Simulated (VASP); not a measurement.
# Pt (Fm-3m) in VASP: a series of runs

Runs on Pt. Level: LDA. Tasks: single point, relaxation of cell and atoms.

Everything below comes from runs of VASP 6.6.1. Logs are shortened: lines on timing, memory, paths and dates and some standing lists are left out, and cuts for length are marked.

## 1. The cell of the first run

The structure is cubic, space group Fm-3m (No. 225). The conventional cell has a = 3.894 Å, b = 3.894 Å, c = 3.894 Å, α = 90.00°, β = 90.00°, γ = 90.00°. Within 3.6 Å of Pt (site symmetry m-3m) lie 12 Pt at 2.75 Å.

## 2. Single point, LDA

INCAR

```
ALGO     = Normal         # electronic algorithm
EDIFF    = 1E-6           # SCF threshold, eV
ENCUT    = 500            # plane-wave cutoff, eV
GGA_COMPAT= F            
ISIF     = 2              # what is computed and relaxed
ISMEAR   = -1             # smearing method
LASPH    = T              # aspherical terms in the spheres
LCHARG   = T              # write CHGCAR
LELF     = T              # ELF
LREAL    = F              # projectors in reciprocal space
LVHAR    = T            
LWAVE    = F              # write WAVECAR
NBANDS   = 11             # bands
NELM     = 120            # most SCF steps
PREC     = Accurate       # precision mode
SIGMA    = 0.05           # smearing width, eV
```

KPOINTS

```
k-points
0
Gamma
  22 22 22
```

POSCAR

```
Pt
1.0
    0.0000000000      1.9468700150      1.9468700150
    1.9468700150      0.0000000000      1.9468700150
    1.9468700150      1.9468700150      0.0000000000
Pt
1
Direct
    0.0000000000      0.0000000000      0.0000000000
```

Potentials or basis: VASP PAW LDA potentials, release 64 (Pt).

Command:

```bash
$ cat potpaw_LDA.64/Pt/POTCAR > POTCAR
$ mpirun -np 1 vasp_std > vasp.out
```

OUTCAR:

```text
EDIFF = 1E-6
   ENCUT = 500
   ISIF = 2
   ISMEAR = -1
   LASPH = T
   LREAL = F
   NELM = 120
   PREC = Accurate

 ion  position               nearest neighbor table
   1  0.000  0.000  0.000-

  LATTYP: Found a face centered cubic cell.
 ALAT       =     3.8937400300

  Lattice vectors:

 A1 = (   0.0000000000,   1.9468700150,   1.9468700150)
 A2 = (   1.9468700150,   0.0000000000,   1.9468700150)
 A3 = (   1.9468700150,   1.9468700150,   0.0000000000)

Analysis of symmetry for initial positions (statically):
=====================================================================
 Subroutine PRICEL returns:
 Original cell was already a primitive cell.

 Routine SETGRP: Setting up the symmetry group for a
 face centered cubic supercell.

 Subroutine GETGRP returns: Found 48 space group operations
 (whereof 48 operations were pure point group operations)
 out of a pool of 48 trial point group operations.

The static configuration has the point symmetry O_h .

Analysis of symmetry for dynamics (positions and initial velocities):
=====================================================================
 Subroutine PRICEL returns:
 Original cell was already a primitive cell.

 Routine SETGRP: Setting up the symmetry group for a
 face centered cubic supercell.

 Subroutine GETGRP returns: Found 48 space group operations
 (whereof 48 operations were pure point group operations)
 out of a pool of 48 trial point group operations.

The dynamic configuration has the point symmetry O_h .

 Subroutine INISYM returns: Found 48 space group operations
 (whereof 48 operations are pure point group operations),
 and found     1 'primitive' translations

----------------------------------------------------------------------------------------

                                     Primitive cell

  volume of cell :      14.7585

  direct lattice vectors                    reciprocal lattice vectors
     0.000000000  1.946870015  1.946870015    -0.256822487  0.256822487  0.256822487
     1.946870015  0.000000000  1.946870015     0.256822487 -0.256822487  0.256822487
     1.946870015  1.946870015  0.000000000     0.256822487  0.256822487 -0.256822487

  length of vectors
     2.753289979  2.753289979  2.753289979     0.444829597  0.444829597  0.444829597

  position of ions in fractional coordinates (direct lattice)
     0.000000000  0.000000000  0.000000000

  ion indices of the primitive-cell ions
   primitive index   ion index
                 1           1
[... 71 lines left out ...]
   NELM   =    120;   NELMIN=  2; NELMDL= -5     # of ELM steps
   EDIFF  = 0.1E-05   stopping-criterion for ELM
   LREAL  =      F    real-space projection
   EDIFFG = 0.1E-04   stopping-criterion for IOM
   NSW    =      0    number of steps for IOM
   IBRION =     -1    ionic relax: 0-MD 1-quasi-New 2-CG
   NFREE  =      0    steps in history (QN), initial steepest desc. (CG)
   ISIF   =      2    stress and relaxation
   ISYM   =      2    0-nonsym 1-usesym 2-fastsym
   POTIM  = 0.5000    time-step for ionic-motion
   TEBEG  =    0.0;   TEEND  =   0.0 temperature during run
   PSTRESS=    0.0 pullay stress
   NELECT =      10.0000    total number of electrons
   NUPDOWN=      -1.0000    fix difference up-down
   EMIN   =  10.00;   EMAX   =-10.00  energy-range for DOS
   EFERMI =   0.00;   METHOD = LEGACY
   ISMEAR =    -1;   SIGMA  =   0.05  broadening in eV -4-tet -1-fermi 0-gaus
   EFERMI_NEDOS =   21; number of points for ismear=-14 and -15
   IALGO  =     38    algorithm
   IMIX   =      4    mixing-type and parameters
     AMIX     =   0.40;   BMIX     =  1.00
     AMIX_MAG =   1.60;   BMIX_MAG =  1.00
  volume/ion in A,a.u.               =      14.76        99.59
  Fermi-wavevector in a.u.,A,eV,Ry     =   1.437897  2.717232 28.130708  2.067549
  Thomas-Fermi vector in A             =   2.556924
   LORBIT       =      0    0 simple, 1 ext, 2 COOP (PROOUT), +10 PAW based schemes
   GGA     = CA    functional components
   LHFCALC =     F    Hartree Fock is set to
   AEXX    =    0.0000 exact exchange contribution
   IVDW    =     0    specifies the selected vdW correction
   LEPSILON=     F    determine dielectric tensor
   LRPA    =     F    only Hartree local field effects (RPA)
 non-spin polarized calculation
  energy-cutoff  :      500.00
  volume of cell :       14.76
 maximum number of plane-waves:       388
   NGX =  9   NGY =  9   NGZ =  9

 number of electron      10.0000000 magnetization

 Free energy of the ion-electron system (eV)
  ---------------------------------------------------
  ext. energy  EPLUGINS =         0.00000000
  ---------------------------------------------------
  free energy    TOTEN  =        -7.51400772 eV

  energy without entropy =       -7.49954055  energy(sigma->0) =       -7.50677413

 E-fermi :  11.5592     XC(G=0): -13.8130

 val. band max:       11.5584539341   @ k =   0.4545   0.4545   0.0000
 cond. band min:      11.5601201263   @ k =  -0.4545   0.1818   0.0455
 fundamental gap:      0.0016661923
 Fermi energy:        11.5591735760

 k-point     1 :       0.0000    0.0000    0.0000
  band No.  band energies     occupation
      1       1.0749      2.00000
      2       7.6113      2.00000
      3       7.6113      2.00000
      4       7.6113      2.00000
      5       9.8840      2.00000
      6       9.8840      2.00000
      7      26.1220      0.00000
      8      31.1677      0.00000
      9      31.1677      0.00000
     10      31.1677      0.00000
     11      36.7003      0.00000
[... 309 lines left out ...]
 k-point    24 :      -0.4545    0.0455    0.0000
  band No.  band energies     occupation
      1       4.0450      2.00000
      2       7.5139      2.00000
      3       7.6167      2.00000
      4      10.2943      2.00000
      5      11.5112      1.44622
      6      12.2081      0.00000
      7      17.7815      0.00000
      8      25.8673      0.00000
      9      30.3384      0.00000
     10      30.7782      0.00000
     11      39.9536      0.00000

 [... further k-points ...]
[... 5 lines left out ...]
  --------------------------------------------------------------------------------------
  -------------------------------------------------------------------------------------
  Total        0.0747075      0.0747075      0.0747075      0.0000000      0.0000000      0.0000000
  in kB        8.1102434      8.1102434      8.1102434      0.0000000      0.0000000      0.0000000
  external PRESSURE =       8.1102434 kB  Pullay stress =       0.0000000 kB

 VOLUME and BASIS-vectors are now :
 -----------------------------------------------------------------------------
  energy-cutoff  :      500.00
  volume of cell :       14.76
      direct lattice vectors                 reciprocal lattice vectors
     0.000000000  1.946870015  1.946870015    -0.256822487  0.256822487  0.256822487
     1.946870015  0.000000000  1.946870015     0.256822487 -0.256822487  0.256822487
     1.946870015  1.946870015  0.000000000     0.256822487  0.256822487 -0.256822487

 POSITION                                       TOTAL-FORCE (eV/Angst)
 -----------------------------------------------------------------------------------
      0.00000      0.00000      0.00000        -0.000000      0.000000      0.000000
 -----------------------------------------------------------------------------------
    total drift:                               -0.000000      0.000000      0.000000

  FREE ENERGIE OF THE ION-ELECTRON SYSTEM (eV)
  ---------------------------------------------------
  free  energy   TOTEN  =        -7.5140077180 eV

  energy  without entropy=       -7.4995405494  energy(sigma->0) =       -7.50677413
```

stdout:

```text
POSCAR found type information on POSCAR Pt
 POSCAR found :  1 types and       1 ions
 scaLAPACK will be used
 LDA part: xc-table for (Slater(with rela. corr.)+CA(PZ))
 , standard interpolation
 POSCAR, INCAR and KPOINTS ok, starting setup
 FFT: planning ... GRIDC
 FFT: planning ... GRID_SOFT
 FFT: planning ... GRID
 WAVECAR not read
 entering main loop
```

Wall time 36 s (1 thread of Intel Xeon 8481C, shared host); peak memory 0.16 GiB.

What came out:

* Free energy: -7.5140 eV
* Pressure: 0.8 GPa
* Band gap on the k mesh: zero (bands 5 and 6 overlap by 2.32 eV)

Levels at points of the mesh, in eV from the Fermi level:
```tsv
k point	band 3	band 4	band 5	band 6	band 7	band 8
(0.00, 0.00, 0.00)	-3.95	-3.95	-1.68	-1.68	14.56	19.61
(0.50, 0.00, 0.00)	-4.00	-0.56	0.06	0.06	6.00	14.14
(0.50, 0.50, 0.00)	0.04	0.52	0.52	1.73	9.11	11.41
```

Caveat: spin-orbit coupling is left out, which moves the levels of the heavy elements.

## 3. Single point, LDA

INCAR

```
PREC     = Accurate       # precision mode
ENCUT    = 500            # plane-wave cutoff, eV
EDIFF    = 1E-6           # SCF threshold, eV
ISMEAR   = -1             # smearing method
SIGMA    = 0.05           # smearing width, eV
LREAL    = F              # projectors in reciprocal space
LASPH    = T              # aspherical terms in the spheres
NELM     = 120            # most SCF steps
ALGO     = Normal         # electronic algorithm
ISIF     = 2              # what is computed and relaxed
LWAVE    = F              # write WAVECAR
LCHARG   = F              # write CHGCAR
GGA      = CA             # functional
NBANDS   = 11             # bands
GGA_COMPAT= F
```

KPOINTS

```
regular mesh
0
Gamma
  22 22 22
```

POSCAR is that of step 2.

Potentials or basis: VASP PAW LDA potentials, release 64 (Pt).

Command:

```bash
$ cat potpaw_LDA.64/Pt/POTCAR > POTCAR
$ mpirun -np 1 vasp_std > vasp.out
```

Wall time 51 s (1 thread of Intel Xeon (Emerald Rapids), shared host); peak memory 0.16 GiB.

Results (log left out):

| Item | Value |
| --- | --- |
| Free energy | -7.5140 eV |
| Pressure | 0.8 GPa |
| Band gap on the k mesh | zero (bands 5 and 6 overlap by 2.32 eV) |

Levels at points of the mesh, in eV from the Fermi level:
```csv
k point,band 2,band 3,band 4,band 5,band 6,band 7,band 8,band 9
"(0.00, 0.00, 0.00)",-3.95,-3.95,-3.95,-1.68,-1.68,14.56,19.61,19.61
"(0.50, 0.00, 0.00)",-4.00,-4.00,-0.56,0.06,0.06,6.00,14.14,19.05
"(0.50, 0.50, 0.00)",-6.88,0.04,0.52,0.52,1.73,9.11,11.41,11.41
```

Caveat: spin-orbit coupling is left out, which moves the levels of the heavy elements.

## 4. Relaxation of cell and atoms, LDA

This run uses another cell than the first one, of 15.09 Å³/atom.

INCAR

```
SYSTEM = Pt
PREC = Accurate
ENCUT = 500
EDIFF = 1E-7
ISMEAR = -1
SIGMA = 0.05
LREAL = .FALSE.
LASPH = .TRUE.
NELM = 120
ALGO = Normal
ISIF = 3
LWAVE = .FALSE.
LCHARG = .FALSE.
IBRION = 2
NSW = 100
EDIFFG = -0.003
GGA_COMPAT = .FALSE.
NELMIN = 4
```

KPOINTS

```
regular mesh
0
G
  22 22 22
  0 0 0
```

POSCAR

```
Pt
1.0
    0.0000000000      1.9615500000      1.9615500000
    1.9615500000      0.0000000000      1.9615500000
    1.9615500000      1.9615500000      0.0000000000
Pt
1
Direct
    0.0000000000      0.0000000000      0.0000000000
```

Command:

```bash
$ cat potpaw_LDA.64/Pt/POTCAR > POTCAR
$ mpirun -np 1 vasp_std > vasp.out
```

Run time: 90 s. Hardware: 1 thread of Intel Xeon (Emerald Rapids), shared host; peak memory 0.17 GiB.

Results (log left out):

| Item | Value |
| --- | --- |
| Free energy | -7.5144 eV |
| Relaxed volume | 14.80 Å³/atom |
| Relaxed cell | a = 2.756 Å, b = 2.756 Å, c = 2.756 Å, α = 60.00°, β = 60.00°, γ = 60.00° |
| Space group after relaxing (to 0.1 Å) | Fm-3m (No. 225) |
| Energy gained by relaxing | 5.5 meV/atom |
| Ionic steps | 4 |
| Pressure after relaxing | 0.0 GPa |
| Band gap on the k mesh | zero (bands 5 and 6 overlap by 2.30 eV) |

Step by step:
| step | energy change (eV) | largest force (eV/Å) | pressure (GPa) | volume (Å³) |
| --- | --- | --- | --- | --- |
| 1 | 0.0000 | 0.0000 | -5.78 | 15.09 |
| 2 | 0.0489 | 0.0000 | 21.57 | 13.94 |
| 3 | -0.0055 | 0.0000 | -0.15 | 14.80 |
| 4 | -0.0055 | 0.0000 | -0.02 | 14.80 |

Final structure:
```
Pt
1.0
     0.00000    1.94858    1.94858
     1.94858    0.00000    1.94858
     1.94858    1.94858    0.00000
Pt
1
Direct
  0.00000 0.00000 0.00000
```

Levels at points of the mesh, in eV from the Fermi level:
```
           k point  band 3  band 4  band 5  band 6  band 7  band 8
(0.00, 0.00, 0.00)   -3.93   -3.93   -1.67   -1.67   14.57   19.60
(0.50, 0.00, 0.00)   -3.99   -0.55    0.06    0.06    5.98   14.14
(0.50, 0.50, 0.00)    0.04    0.52    0.52    1.73    9.08   11.40
```

Caveat: spin-orbit coupling is left out, which moves the levels of the heavy elements.
